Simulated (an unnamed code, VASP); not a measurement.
# Ir in VASP and in the unnamed code

The input INCAR:

```
SYSTEM = Ir
ALGO = Normal
EDIFF = 1E-7
ENCUT = 520
ISIF = 2
ISMEAR = -1
ISPIN = 2
ISYM = 0
LASPH = .TRUE.
LCHARG = .FALSE.
LMAXMIX = 4
LORBIT = 11
LREAL = .FALSE.
LWAVE = .FALSE.
MAGMOM = 3
NBANDS = 14
NELM = 150
PREC = Accurate
SIGMA = 0.01
```

KPOINTS

```
k-points
0
G
  1 1 1
  0 0 0
```

The input POSCAR:

```
Ir
1.0
   14.0000000000      0.0000000000      0.0000000000
    0.0000000000     14.4000000000      0.0000000000
    0.0000000000      0.0000000000     14.8000000000
Ir
1
Direct
    0.5000000000      0.5000000000      0.5000000000
```

Input for the unnamed code:

```yaml
crystal:
  lattice:
    - [14.0, 0.0, 0.0]
    - [0.0, 14.4, 0.0]
    - [0.0, 0.0, 14.8]
  atoms:
    - { symbol: Ir, position: [0.5, 0.5, 0.5], spin: 3.0 }
  symmetry: { detect: false, time_reversal: true }
hamiltonian:
  xc: lda
  pseudopotentials:
    kind: paw
    paw:
      Ir: "pseudopotentials/Ir.paw"
basis:
  ecutwfc: 420
  fft_grid_basis: typed
kpoints:
  mp_grid: { grid: [1, 1, 1], shift: [0, 0, 0] }
magnetization:
  spin_polarized: true
scf:
  occupations: { method: fermi_dirac, width: 0.01 }
```

Alike in both runs: task single point; functional LDA; k mesh 1 × 1 × 1; occupations fermi-dirac, width 0.01 eV; collinear spin.

|  | VASP | unnamed code |
| --- | --- | --- |
| version | VASP 6.6.1 | unnamed code |
| potentials or method | VASP PAW LDA potentials, release 64 (Ir), cutoff 520 eV | plane waves (420 eV) with PAW, scalar-relativistic |
| valence electrons in the cell | 9 | 17 |

|  | VASP | unnamed code | unnamed code less VASP |
| --- | --- | --- | --- |
| net moment per atom (μB) | 3.00 | 3.00 | 0.000 |
| size of the moment on the site where the two differ most (μB) | 2.48 | 3.00 | +0.516 |

LDA's correlation is that of Perdew and Zunger in VASP and of Perdew and Wang (1992) in the unnamed code. Site moments also hang on the region over which each program counts them. VASP's potentials hold 9 valence electrons a cell and the unnamed code's 17, so a difference there can come from the potentials and not from the codes.

Spin-orbit coupling is off throughout.

Time and hardware:

- unnamed code: 34 s of wall time on 4 threads of an Arm Neoverse V1, started by `dft run input.yaml --threads 4 --pin off --max-ram 8192MiB --backend cpu --events-out ev --progress --plain --runs-dir out`.

Each time is that of a single run on a shared host, so it is rough. A time includes anything else that the run computed. The unnamed code was a development build. These times show the scale of the cost.
